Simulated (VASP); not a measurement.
The system is Cu2IBr.

```xyz
4
Lattice="1.9685 1.1365 6.3876 -1.9685 1.1365 6.3876 0.0000 -2.2731 6.3876" Properties=species:S:1:pos:R:3 pbc="T T T"
Cu    0.0000    0.0000   14.3907
Cu    0.0000    0.0000    4.7721
I     0.0000    0.0000    0.0000
Br    0.0000    0.0000    9.5814
```

Base run:

```yaml
Program: VASP 6.6.1
Functional: PBE
Potentials_or_basis: VASP PAW PBE potentials, release 64 (Cu, I, Br)
Cutoff: 600 eV
k_mesh: 5 × 5 × 5
Occupations: gaussian, width 0.01 eV
Spin: no spin polarisation
```

Its results: band gap on the k mesh 0.21 eV (least direct gap 0.33 eV); pressure 0.9 GPa; largest force 0.033 eV/Å.

Task: The run is repeated on the same cell with these changes: k mesh from 5 × 5 × 5 to 3 × 3 × 3. What comes out?

Result: Band gap on the k mesh 0.36 eV; pressure 1.8 GPa; largest force 0.054 eV/Å.

Caveats: some runs use coarse meshes; semilocal functionals underestimate gaps, and a narrow one can read as zero; spin-orbit coupling is left out, which moves the levels of the heavy elements.

A k mesh can miss the band edges.

Cost: of two timed runs behind this (PBE single point; inputs of 4 atoms), the shorter took 43 s of wall time and the longer 2.8 min, on one MPI rank of Intel Xeon (Emerald Rapids) or Intel Xeon 8481C. Launch command: `mpirun -np 1 vasp_std > vasp.out`. The hosts were shared with other jobs, which can slow a run.
